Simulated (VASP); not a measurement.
# In2GaP3 (P3m1) in VASP: settings compared, part 2 of 2

VASP 6.6.1.

## 3. Single point, PBE

INCAR

```
PREC     = Accurate       # precision mode
ENCUT    = 520            # plane-wave cutoff, eV
EDIFF    = 1E-7           # SCF threshold, eV
ISMEAR   = -1             # smearing method
SIGMA    = 0.02           # smearing width, eV
LREAL    = F              # projectors in reciprocal space
LASPH    = T              # aspherical terms in the spheres
NELM     = 60             # most SCF steps
ALGO     = Normal         # electronic algorithm
ISIF     = 2              # what is computed and relaxed
LWAVE    = F              # write WAVECAR
LCHARG   = T              # write CHGCAR
GGA      = PE             # functional
LELF     = T              # ELF
LVHAR    = T            
NBANDS   = 36             # bands
```

KPOINTS

```
regular mesh
0
Gamma
  12 12 4
```

POSCAR

```
In2GaP3
1.0
    4.0705851211      0.0000000000      0.0000000000
   -2.0352925605      3.5252301231      0.0000000000
    0.0000000000      0.0000000000      9.9997414922
Ga In P
1 2 3
Direct
    0.0000000000      0.0000000000      0.0009124447
    0.6666666667      0.3333333333      0.6736664668
    0.3333333333      0.6666666667      0.3274886933
    0.6666666667      0.3333333333      0.9295554605
    0.3333333333      0.6666666667      0.5818573287
    0.0000000000      0.0000000000      0.2365196061
```

Potentials or basis: VASP PAW PBE potentials, release 64 (Ga_d, In_d, P).

Started as:

```
> cat potpaw_PBE.64/Ga_d/POTCAR potpaw_PBE.64/In_d/POTCAR potpaw_PBE.64/P/POTCAR > POTCAR
> mpirun -np 1 vasp_std > vasp.out
```

OUTCAR:

```text
PREC = Accurate
   ENCUT = 520
   EDIFF = 1E-7
   ISMEAR = -1
   LREAL = F
   LASPH = T
   NELM = 60
   ISIF = 2
   GGA = PE

 ion  position               nearest neighbor table
   1  0.000  0.000  0.001-   6 2.36   4 2.46   4 2.46   4 2.46
   2  0.667  0.333  0.674-   5 2.52   5 2.52   5 2.52   4 2.56
   3  0.333  0.667  0.327-   6 2.52   6 2.52   6 2.52   5 2.54
   4  0.667  0.333  0.930-   1 2.46   1 2.46   1 2.46   2 2.56
   5  0.333  0.667  0.582-   2 2.52   2 2.52   2 2.52   3 2.54
[... 1143 lines left out ...]
  -------------------------------------------------------------------------------------
  Total        1.6204231      1.6204231      1.7289243      0.0000000      0.0000000     -0.0000000
  in kB       18.0928055     18.0928055     19.3042741      0.0000000      0.0000000     -0.0000000
  external PRESSURE =      18.4966283 kB  Pullay stress =       0.0000000 kB

 VOLUME and BASIS-vectors are now :
 -----------------------------------------------------------------------------
  energy-cutoff  :      520.00
  volume of cell :      143.49
      direct lattice vectors                 reciprocal lattice vectors
     4.070585121  0.000000000  0.000000000     0.245664928  0.141834712  0.000000000
    -2.035292560  3.525230123  0.000000000     0.000000000  0.283669424  0.000000000
     0.000000000  0.000000000  9.999741492     0.000000000  0.000000000  0.100002585

 POSITION                                       TOTAL-FORCE (eV/Angst)
 -----------------------------------------------------------------------------------
      0.00000      0.00000      0.00912         0.000000     -0.000000     -0.058167
      2.03529      1.17508      6.73649         0.000000      0.000000      0.018359
     -0.00000      2.35015      3.27480         0.000000      0.000000      0.017023
      2.03529      1.17508      9.29531        -0.000000      0.000000      0.000580
     -0.00000      2.35015      5.81842        -0.000000      0.000000     -0.009637
      0.00000      0.00000      2.36513        -0.000000     -0.000000      0.031841
 -----------------------------------------------------------------------------------
    total drift:                               -0.000002      0.000001     -0.000575

  FREE ENERGIE OF THE ION-ELECTRON SYSTEM (eV)
  ---------------------------------------------------
  free  energy   TOTEN  =       -25.7319591695 eV

  energy  without entropy=      -25.7319591667  energy(sigma->0) =      -25.73195917
```

OSZICAR:

```text
N       E                     dE             d eps       ncg     rms          rms(c)
DAV:   1     0.474088062902E+03    0.47409E+03   -0.25007E+04  5208   0.188E+03
DAV:   2     0.394621932209E+02   -0.43463E+03   -0.42120E+03  5048   0.464E+02
DAV:   3    -0.232824515599E+02   -0.62745E+02   -0.61348E+02  5820   0.173E+02
DAV:   4    -0.267126973844E+02   -0.34302E+01   -0.34105E+01  6372   0.393E+01
DAV:   5    -0.268448254694E+02   -0.13213E+00   -0.13205E+00  7524   0.791E+00    0.947E+00
DAV:   6    -0.257939882488E+02    0.10508E+01   -0.19895E+00  6760   0.161E+01    0.545E+00
DAV:   7    -0.257380379774E+02    0.55950E-01   -0.10180E+00  7628   0.488E+00    0.184E+00
DAV:   8    -0.257310830831E+02    0.69549E-02   -0.15377E-01  6504   0.376E+00    0.851E-01
DAV:   9    -0.257309654662E+02    0.11762E-03   -0.15162E-02  7016   0.154E+00    0.333E-01
DAV:  10    -0.257316621217E+02   -0.69666E-03   -0.18987E-03  6524   0.251E-01    0.190E-01
DAV:  11    -0.257319565371E+02   -0.29442E-03   -0.73152E-04  6004   0.198E-01    0.118E-01
DAV:  12    -0.257319517411E+02    0.47960E-05   -0.67444E-05  6564   0.516E-02    0.383E-02
DAV:  13    -0.257319547570E+02   -0.30159E-05   -0.66008E-06  7420   0.126E-02    0.317E-02
DAV:  14    -0.257319583865E+02   -0.36295E-05   -0.40685E-06  4956   0.967E-03    0.254E-02
DAV:  15    -0.257319591033E+02   -0.71677E-06   -0.18301E-06  5836   0.728E-03    0.175E-02
DAV:  16    -0.257319591695E+02   -0.66248E-07   -0.12897E-07  4388   0.250E-03
   1 F= -.25731959E+02 E0= -.25731959E+02  d E =-.287083E-08
```

It took 4.2 min on 1 thread of Intel Xeon 6975P-C (Granite Rapids), shared host; peak memory 0.47 GiB.

What came out:

```
Free energy            : -25.7320 eV
Pressure               : 1.8 GPa
Largest force          : 0.058 eV/Å
Band gap on the k mesh : 0.56 eV, direct
```

Forces in eV/Å, atoms in the order of the input:
```
Ga   0.000  0.000 -0.058
In   0.000  0.000  0.018
In   0.000  0.000  0.017
P    0.000  0.000  0.001
P    0.000  0.000 -0.010
P    0.000  0.000  0.032
```

Levels at points of the mesh, in eV from the valence-band top:
| k point | band 24 | band 25 | band 26 | band 27 | band 28 | band 29 | band 30 | band 31 |
| --- | --- | --- | --- | --- | --- | --- | --- | --- |
| (0.00, 0.00, 0.00) | -0.66 | -0.17 | 0.00 | 0.00 | 0.56 | 1.41 | 2.04 | 3.84 |
| (0.50, 0.00, 0.00) | -2.38 | -2.26 | -1.53 | -1.34 | 1.60 | 1.89 | 2.53 | 2.73 |
| (0.00, 0.00, 0.50) | -0.42 | -0.42 | -0.22 | -0.22 | 0.94 | 1.98 | 2.16 | 4.05 |
| (0.50, 0.00, 0.50) | -2.39 | -1.96 | -1.10 | -1.00 | 1.31 | 1.92 | 2.42 | 3.34 |

Caveat: spin-orbit coupling is left out, which moves the levels of the heavy elements. A k mesh can miss the band edges.
